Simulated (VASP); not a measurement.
# EuRu: single point with LDA

EuRu:

```
CELL_PARAMETERS angstrom
4.40738 -0.21630 -1.03683
1.04880 5.21790 1.00150
0.78181 0.21911 4.34295
ATOMIC_POSITIONS crystal
Eu 0.71434 0.86387 0.46499
Eu 0.18088 0.01390 0.92936
Ru 0.27631 0.40474 0.34510
Ru 0.63669 0.36826 0.90069
```

- Program: VASP 6.6.1
- Task: single point
- Functional: LDA
- Potentials or basis: VASP PAW PBE potentials, release 64 (Eu, Ru_pv)
- Cutoff: 520 eV
- k mesh: 4 × 4 × 4, shifted
- Occupations: gaussian, width 0.1671 eV
- Spin: collinear spin, ferromagnetic start
- Starting moments: [7.0, 7.0, 2.0, 2.0] μB

```
Pressure                                              : -14.1 GPa
Largest force                                         : 1.583 eV/Å
Net moment                                            : 12.81 μB per cell
Site moments                                          : Eu +6.59, +6.53; Ru -0.57, -0.55 μB
Valence electrons inside the program's atomic spheres : Eu 14.71, 14.77; Ru 12.38, 12.46
```

Forces on the atoms (eV/Å):
```
Eu  -0.122 -0.547 -0.043
Eu   0.171  0.726 -0.223
Ru   1.296 -0.366 -0.547
Ru  -1.345  0.187  0.813
```

Stress tensor (GPa, compression positive):
```
-10.69   0.29   0.15
  0.29 -17.73  -1.38
  0.15  -1.38 -13.96
```

Levels at points of the mesh, in eV from the Fermi level:
Spin up:
```csv
k point,band 33,band 34,band 35,band 36,band 37,band 38,band 39,band 40,band 41,band 42
"(0.00, 0.12, 0.00)",-0.42,-0.39,-0.37,-0.19,0.00,0.21,0.62,0.83,1.00,1.35
```
Spin down:
| k point | band 23 | band 24 | band 25 | band 26 | band 27 | band 28 |
| --- | --- | --- | --- | --- | --- | --- |
| (0.00, 0.12, 0.00) | -0.50 | -0.18 | 0.43 | 0.88 | 1.01 | 1.73 |

Run time: 31 min on 1 thread of AMD EPYC 9R45 96-Core Processor (Zen 5), on a shared host, peak memory 0.33 GiB.

Caveat: the k points lie up to 0.37 Å⁻¹ apart; the PAW data sets were made with another functional, which shifts forces and pressure a little; spin-orbit coupling is left out, which moves the levels of the heavy elements; semilocal functionals describe open f shells poorly, which spoils levels, moments and volumes. The state reached can hang on the start; a lower one may exist.
